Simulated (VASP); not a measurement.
# Al2Cu (P4/mmm) in VASP: single point with r2SCAN+rVV10

Aim: the single point of Al2Cu with r2SCAN+rVV10.

Program: VASP 6.6.1. These are calculated values, not measurements. Logs are shortened: lines on timing, memory, paths and dates and some standing lists are left out, and cuts for length are marked.

## Step 1: The cell of the first run

The structure is tetragonal, space group P4/mmm (No. 123). The conventional cell has a = 4.081 Å, b = 4.081 Å, c = 2.845 Å, α = 90.00°, β = 90.00°, γ = 90.00°. Within 3.3 Å of Al (site symmetry mmm) lie 4 Cu at 2.49 Å and 6 Al at 2.85 to 2.89 Å. Within 3.3 Å of Cu (site symmetry 4/mmm) lie 8 Al at 2.49 Å and 2 Cu at 2.85 Å.

## Step 2: Single point, r2SCAN+rVV10

The input, POSCAR:

```
Al2Cu
1.0
    4.0814663207      0.0000000000      0.0000000000
    0.0000000000      4.0814663207      0.0000000000
    0.0000000000      0.0000000000      2.8454505434
Al Cu
2 1
Direct
    0.5000000000      0.0000000000      0.5000000000
    0.0000000000      0.5000000000      0.5000000000
    0.0000000000      0.0000000000      0.0000000000
```

The input, INCAR.step1:

```
PREC = Accurate
ENCUT = 520
ISMEAR = 0
SIGMA = 0.1
LREAL = F
LASPH = T
NELM = 100
NBANDS = 16
GGA = PE
ALGO = Normal
EDIFF = 1E-4
LWAVE = T
LCHARG = F
```

The input, INCAR.step2:

```
PREC = Accurate
ENCUT = 520
EDIFF = 1E-6
ISMEAR = 0
SIGMA = 0.1
LREAL = F
LASPH = T
NELM = 100
ALGO = Normal
ISIF = 2
LWAVE = F
LCHARG = F
METAGGA = R2SCAN
LMIXTAU = T
LUSE_VDW = T
IVDW_NL = 2
BPARAM = 11.95
CPARAM = 0.0093
NBANDS = 16
ISTART = 1
```

The input, KPOINTS:

```
Automatic mesh
0
Gamma
  10 10 14
```

Potentials or basis: VASP PAW PBE potentials, release 64 (Al, Cu).

On the command line:

```
> cat potpaw_PBE.64/Al/POTCAR potpaw_PBE.64/Cu/POTCAR > POTCAR
> cp INCAR.step1 INCAR
> mpirun -np 1 vasp_std > vasp.out
> cp INCAR.step2 INCAR
> mpirun -np 1 vasp_std > vasp.out
```

OUTCAR:

```text
PREC = Accurate
   ENCUT = 520
   EDIFF = 1E-6
   ISMEAR = 0
   LREAL = F
   LASPH = T
   NELM = 100
   ISIF = 2
   METAGGA = R2SCAN
   IVDW_NL = 2
   BPARAM = 11.95
   ISTART = 1

 ion  position               nearest neighbor table
   1  0.500  0.000  0.500-   3 2.49   3 2.49   3 2.49   3 2.49   2 2.89   2 2.89   2 2.89   2 2.89

   2  0.000  0.500  0.500-   3 2.49   3 2.49   3 2.49   3 2.49   1 2.89   1 2.89   1 2.89   1 2.89

   3  0.000  0.000  0.000-   1 2.49   2 2.49   1 2.49   2 2.49   2 2.49   2 2.49   1 2.49   1 2.49

  LATTYP: Found a simple tetragonal cell.
 ALAT       =     4.0814663207
 C/A-ratio  =     0.6971637936

  Lattice vectors:

 A1 = (   4.0814663207,   0.0000000000,   0.0000000000)
 A2 = (   0.0000000000,   4.0814663207,   0.0000000000)
 A3 = (   0.0000000000,   0.0000000000,   2.8454505434)

Analysis of symmetry for initial positions (statically):
=====================================================================
 Subroutine PRICEL returns:
 Original cell was already a primitive cell.

 Routine SETGRP: Setting up the symmetry group for a
 simple tetragonal supercell.

 Subroutine GETGRP returns: Found 16 space group operations
 (whereof 16 operations were pure point group operations)
 out of a pool of 16 trial point group operations.

The static configuration has the point symmetry D_4h.

Analysis of symmetry for dynamics (positions and initial velocities):
=====================================================================
 Subroutine PRICEL returns:
 Original cell was already a primitive cell.

 Routine SETGRP: Setting up the symmetry group for a
 simple tetragonal supercell.

 Subroutine GETGRP returns: Found 16 space group operations
 (whereof 16 operations were pure point group operations)
 out of a pool of 16 trial point group operations.

The dynamic configuration has the point symmetry D_4h.

 Subroutine INISYM returns: Found 16 space group operations
 (whereof 16 operations are pure point group operations),
 and found     1 'primitive' translations

----------------------------------------------------------------------------------------

                                     Primitive cell

  volume of cell :      47.4006

  direct lattice vectors                    reciprocal lattice vectors
     4.081466321  0.000000000  0.000000000     0.245009985  0.000000000  0.000000000
     0.000000000  4.081466321  0.000000000     0.000000000  0.245009985  0.000000000
     0.000000000  0.000000000  2.845450543     0.000000000  0.000000000  0.351438194

  length of vectors
     4.081466321  4.081466321  2.845450543     0.245009985  0.245009985  0.351438194

  position of ions in fractional coordinates (direct lattice)
     0.500000000  0.000000000  0.500000000
     0.000000000  0.500000000  0.500000000
     0.000000000  0.000000000  0.000000000

  ion indices of the primitive-cell ions
   primitive index   ion index
                 1           1
                 2           2
                 3           3

----------------------------------------------------------------------------------------

 KPOINTS: Automatic mesh

Automatic generation of k-mesh.
 Grid dimensions read from file:
 generate k-points for:   10   10   14

 Generating k-lattice:

  Cartesian coordinates                     Fractional coordinates (reciprocal lattice)
     0.024500998  0.000000000  0.000000000     0.100000000  0.000000000  0.000000000
     0.000000000  0.024500998  0.000000000     0.000000000  0.100000000  0.000000000
     0.000000000  0.000000000  0.025102728     0.000000000  0.000000000  0.071428571

  Length of vectors
     0.024500998  0.024500998  0.025102728

  Shift w.r.t. Gamma in fractional coordinates (k-lattice)
     0.000000000  0.000000000  0.000000000

 Subroutine IBZKPT returns following result:
 ===========================================

 Found    168 irreducible k-points:

 Following reciprocal coordinates:
            Coordinates               Weight
  0.000000  0.000000  0.000000      1.000000
  0.100000  0.000000  0.000000      4.000000
  0.200000  0.000000  0.000000      4.000000
  0.300000  0.000000  0.000000      4.000000
  0.400000  0.000000  0.000000      4.000000
  0.500000  0.000000  0.000000      2.000000
[... 16 lines left out ...]
  0.100000  0.000000  0.071429      8.000000
  0.200000  0.000000  0.071429      8.000000
 [... further k-points ...]
   k-points           NKPTS =    168   k-points in BZ     NKDIM =    168   number of bands    NBANDS=     16
   number of dos      NEDOS =    301   number of ions     NIONS =      3
   total plane-waves  NPLWV =  21600
   dimension x,y,z NGX =    30 NGY =   30 NGZ =   24
   dimension x,y,z NGXF=    60 NGYF=   60 NGZF=   48
   ions per type =               2   1
   NGX,Y,Z   is equivalent  to a cutoff of  12.22, 12.22, 14.02 a.u.
   NGXF,Y,Z  is equivalent  to a cutoff of  24.44, 24.44, 28.04 a.u.
 SYSTEM =  unknown system
   PREC   = accura    normal or accurate (medium, high low for compatibility)
   ISTART =      1    job   : 0-new  1-cont  2-samecut
   ICHARG =      0    charge: 1-file 2-atom 10-const
   ISPIN  =      1    spin polarized calculation?
   LNONCOLLINEAR =      F non collinear calculations
   LSORBIT =      F    spin-orbit coupling
   LASPH  =      T    aspherical Exc in radial PAW
   ENCUT  =  520.0 eV  38.22 Ry    6.18 a.u.   7.59  7.59  5.29*2*pi/ulx,y,z
   NELM   =    100;   NELMIN=  2; NELMDL=  0     # of ELM steps
   EDIFF  = 0.1E-05   stopping-criterion for ELM
   LREAL  =      F    real-space projection
   EDIFFG = 0.1E-04   stopping-criterion for IOM
   NSW    =      0    number of steps for IOM
   IBRION =     -1    ionic relax: 0-MD 1-quasi-New 2-CG
   NFREE  =      0    steps in history (QN), initial steepest desc. (CG)
   ISIF   =      2    stress and relaxation
   ISYM   =      2    0-nonsym 1-usesym 2-fastsym
   POTIM  = 0.5000    time-step for ionic-motion
   TEBEG  =    0.0;   TEEND  =   0.0 temperature during run
   PSTRESS=    0.0 pullay stress
   NELECT =      17.0000    total number of electrons
   NUPDOWN=      -1.0000    fix difference up-down
   EMIN   =  10.00;   EMAX   =-10.00  energy-range for DOS
   EFERMI =   0.00;   METHOD = LEGACY
   ISMEAR =     0;   SIGMA  =   0.10  broadening in eV -4-tet -1-fermi 0-gaus
   EFERMI_NEDOS =   21; number of points for ismear=-14 and -15
   IALGO  =     38    algorithm
   IMIX   =      4    mixing-type and parameters
     AMIX     =   0.40;   BMIX     =  1.00
     AMIX_MAG =   1.60;   BMIX_MAG =  1.00
  volume/ion in A,a.u.               =      15.80       106.62
  Fermi-wavevector in a.u.,A,eV,Ry     =   1.163135  2.198006 18.407079  1.352882
  Thomas-Fermi vector in A             =   2.299688
   LORBIT       =      0    0 simple, 1 ext, 2 COOP (PROOUT), +10 PAW based schemes
   METAGGA = R2SCAN    functional components
   LHFCALC =     F    Hartree Fock is set to
   AEXX    =    0.0000 exact exchange contribution
   IVDW_NL    =     2    kernel type
   BPARAM     =11.9500
   IVDW    =     0    specifies the selected vdW correction
   LEPSILON=     F    determine dielectric tensor
   LRPA    =     F    only Hartree local field effects (RPA)
 non-spin polarized calculation
 Gauss-broadening in eV      SIGMA  =   0.10
  energy-cutoff  :      520.00
  volume of cell :       47.40
 maximum number of plane-waves:      1294
   NGX = 15   NGY = 15   NGZ = 11

 number of electron      16.9999982 magnetization

 Free energy of the ion-electron system (eV)
  ---------------------------------------------------
  ext. energy  EPLUGINS =         0.00000000
  ---------------------------------------------------
  free energy    TOTEN  =       -23.95636090 eV

  energy without entropy =      -23.95154116  energy(sigma->0) =      -23.95395103

 E-fermi :   7.3466     XC(G=0): -11.2561

 val. band max:        7.3347491914   @ k =   0.2000   0.1000   0.5000
 cond. band min:       7.3637842022   @ k =   0.3000   0.2000   0.2857
 fundamental gap:      0.0290350109
 Fermi energy:         7.3466260713

 k-point     1 :       0.0000    0.0000    0.0000
  band No.  band energies     occupation
      1      -3.9303      2.00000
      2       1.6347      2.00000
      3       2.1393      2.00000
      4       2.8307      2.00000
      5       3.1016      2.00000
      6       3.1016      2.00000
[... 8 lines left out ...]
     15      14.8835      0.00000
     16      21.2763      0.00000

 k-point     2 :       0.1000    0.0000    0.0000
  band No.  band energies     occupation
      1      -3.8400      2.00000
      2       1.5777      2.00000
      3       2.1168      2.00000
      4       2.8014      2.00000
      5       3.0987      2.00000
      6       3.1021      2.00000
[... 8 lines left out ...]
     15      16.1356      0.00000
     16      20.8458      0.00000

 k-point     3 :       0.2000    0.0000    0.0000
  band No.  band energies     occupation
      1      -3.5725      2.00000
      2       1.2641      2.00000
      3       2.0709      2.00000
      4       2.7336      2.00000
      5       3.0912      2.00000
      6       3.1034      2.00000
[... 8 lines left out ...]
     15      18.0389      0.00000
     16      19.9166      0.00000

 k-point     4 :       0.3000    0.0000    0.0000
  band No.  band energies     occupation
      1      -3.1432      2.00000
      2       0.5185      2.00000
      3       2.0596      2.00000
      4       2.6624      2.00000
      5       2.9097      2.00000
      6       3.0819      2.00000
[... 8 lines left out ...]
     15      18.9028      0.00000
     16      20.1011      0.00000
[... 324 lines left out ...]
 k-point    22 :       0.0000    0.0000    0.0714
  band No.  band energies     occupation
      1      -3.8293      2.00000
      2       1.6675      2.00000
      3       2.1770      2.00000
      4       2.8408      2.00000
      5       2.9921      2.00000
      6       2.9921      2.00000
[... 8 lines left out ...]
     15      16.4382      0.00000
     16      20.2889      0.00000

 k-point    23 :       0.1000    0.0000    0.0714
  band No.  band energies     occupation
      1      -3.7390      2.00000
      2       1.6121      2.00000
      3       2.1555      2.00000
      4       2.8101      2.00000
      5       2.9780      2.00000
      6       2.9996      2.00000
[... 8 lines left out ...]
     15      16.8808      0.00000
     16      19.6082      0.00000

 k-point    24 :       0.2000    0.0000    0.0714
  band No.  band energies     occupation
      1      -3.4719      2.00000
      2       1.3099      2.00000
      3       2.1094      2.00000
      4       2.7434      2.00000
      5       2.9269      2.00000
      6       3.0112      2.00000
[... 8 lines left out ...]
     15      18.1021      0.00000
     16      18.5568      0.00000

 [... further k-points ...]

------------------------ aborting loop because EDIFF is reached ----------------------------------------

  FORCE on cell =-STRESS in cart. coord.  units (eV):
  Direction    XX          YY          ZZ          XY          YZ          ZX
  --------------------------------------------------------------------------------------
  -------------------------------------------------------------------------------------
  Total       -0.0645205     -0.0645205     -0.0428258      0.0000000      0.0000000      0.0000000
  in kB       -2.1808465     -2.1808465     -1.4475476      0.0000000      0.0000000      0.0000000
  external PRESSURE =      -1.9364136 kB  Pullay stress =       0.0000000 kB

 VOLUME and BASIS-vectors are now :
 -----------------------------------------------------------------------------
  energy-cutoff  :      520.00
  volume of cell :       47.40
      direct lattice vectors                 reciprocal lattice vectors
     4.081466321  0.000000000  0.000000000     0.245009985  0.000000000  0.000000000
     0.000000000  4.081466321  0.000000000     0.000000000  0.245009985  0.000000000
     0.000000000  0.000000000  2.845450543     0.000000000  0.000000000  0.351438194

 POSITION                                       TOTAL-FORCE (eV/Angst)
 -----------------------------------------------------------------------------------
      2.04073      0.00000      1.42273         0.000000      0.000000      0.000000
      0.00000      2.04073      1.42273         0.000000      0.000000      0.000000
      0.00000      0.00000      0.00000         0.000000      0.000000      0.000000
 -----------------------------------------------------------------------------------
    total drift:                                0.000000      0.000000      0.000000

  FREE ENERGIE OF THE ION-ELECTRON SYSTEM (eV)
  ---------------------------------------------------
  free  energy   TOTEN  =       -23.9563609004 eV

  energy  without entropy=      -23.9515411625  energy(sigma->0) =      -23.95395103
```

It took 5.6 min on 1 thread of Intel Xeon Platinum 8488C (Sapphire Rapids), shared host; peak memory 0.35 GiB.

What came out:

| Property | Result |
| --- | --- |
| Free energy | -23.9564 eV |
| Pressure | -0.2 GPa |
| Band gap on the k mesh | zero (an odd number of electrons rules out a gap without spin polarisation) |

Levels at points of the mesh, in eV from the Fermi level:
```
           k point  band 6  band 7  band 8  band 9  band 10  band 11  band 12  band 13
(0.00, 0.00, 0.00)   -4.25   -2.66   -2.66    0.09     1.00     6.68     6.68     6.80
(0.50, 0.00, 0.00)   -4.28   -4.24   -1.26    1.62     1.92     2.17     8.26     8.94
(0.50, 0.50, 0.00)   -4.47   -4.27   -4.27   -2.59     9.01     9.01    10.18    10.66
(0.00, 0.00, 0.50)   -4.31   -3.14    2.66    2.78     2.78     2.83     2.83     3.32
(0.50, 0.00, 0.50)   -4.36   -3.32   -2.57   -1.70     4.00     4.16     4.70     5.72
(0.50, 0.50, 0.50)   -3.74   -2.50   -2.50   -0.96    -0.81     0.22     0.22     2.67
```

Caveat: the PAW data sets were made with another functional, which shifts forces and pressure a little.

The gap in the log of VASP goes by the Fermi energy; the results here count the filled bands.